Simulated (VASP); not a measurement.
Write the native input for VASP 6.6.1 that does the following.

```yaml
Task: relaxation of cell and atoms
Functional: PBEsol
Potentials_or_basis: VASP PAW PBE potentials, release 64 (Ti_sv)
Cutoff: 500 eV
k_mesh: 18 × 18 × 18
Occupations: gaussian, width 0.1 eV
Spin: no spin polarisation
Dipole_correction: no
Further_INCAR_settings: ALGO = Normal; EDIFF = 1e-07; IBRION = 2; EDIFFG = -0.002; NSW = 100; ISIF = 3
```

The structure of Ti lies in POSCAR:

```
Ti
1.0
   -1.6047984585      1.6047984585      1.6047984585
    1.6047984585     -1.6047984585      1.6047984585
    1.6047984585      1.6047984585     -1.6047984585
Ti
1
Direct
    0.0000000000      0.0000000000      0.0000000000
```

This isn't the form of Ti at room conditions, which is hcp.

The input as run:

INCAR

```
  ALGO = Normal
  EDIFF = 1E-7
  EDIFFG = -0.002
  ENCUT = 500
  GGA = PS
  GGA_COMPAT = False
  IBRION = 2
  ISIF = 3
  ISMEAR = 0
  LASPH = True
  LCHARG = False
  LREAL = False
  LWAVE = False
  NELM = 120
  NELMIN = 4
  NSW = 100
  PREC = Accurate
  SIGMA = 0.1
```

KPOINTS

```
k-points
0
Gamma
  18 18 18
```

Potentials or basis: VASP PAW PBE potentials, release 64 (Ti_sv).

Run with:

```sh
$ cat potpaw_PBE.64/Ti_sv/POTCAR > POTCAR
$ mpirun -np 1 vasp_std > vasp.out
```

It gave:

```json
{"Relaxed volume": "16.49 Å³/atom", "Relaxed cell": "a = 2.777 Å, b = 2.777 Å, c = 2.777 Å, α = 109.47°, β = 109.47°, γ = 109.47°", "Space group after relaxing (to 0.1 Å)": "Im-3m (No. 229)", "Energy gained by relaxing": "0.0 meV/atom", "Ionic steps": "3", "Pressure after relaxing": "0.0 GPa", "Band gap on the k mesh": "zero (bands 6 and 7 overlap by 1.61 eV)"}
```

Caveat: the PAW data sets were made with another functional, which shifts forces and pressure a little.

It took 63 s on 1 thread of Intel Xeon 8481C (shared host), peak memory 0.15 GiB.
